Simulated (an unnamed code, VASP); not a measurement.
PbSe: VASP beside the unnamed code

```
Pb Se
1.0
     0.00000    3.02039    3.02039
     3.02039    0.00000    3.02039
     3.02039    3.02039    0.00000
Pb Se
1 1
Cartesian
  0.0000 0.0000 0.0000
  3.0204 3.0204 3.0204
```

Alike in both runs: task single point; functional LDA; k mesh 10 × 10 × 10; occupations fermi-dirac, width 0.1 eV; no spin polarisation.

|  | VASP | unnamed code |
| --- | --- | --- |
| version | VASP 6.6.1 | unnamed code |
| potentials or method | VASP PAW LDA potentials, release 64 (Pb_d, Se), cutoff 520 eV | all-electron LAPW, scalar-relativistic |

VASP gave:

* pressure (GPa): 0.1

Q: Estimate the unnamed code's values.

A: Pressure (GPa): 0.0.

LDA's correlation is that of Perdew and Zunger in VASP and of Perdew and Wang (1992) in the unnamed code. The unnamed code ran all-electron here, and VASP with PAW potentials. The unnamed code's warnings: optics on partly filled bands.

Neither program's run includes spin-orbit coupling.

How long it took:

- unnamed code: 160 s of wall time on 1 thread of an Arm Neoverse V2, started by `dft run input.yaml --threads 1 --pin off --max-ram 3072MiB --backend cpu --events-out ev --progress --plain --runs-dir out`.

Each run was timed once on a host shared with other jobs, which can slow it. A run may also have computed things that aren't shown. The unnamed code was a development build. These times show the scale of the cost.
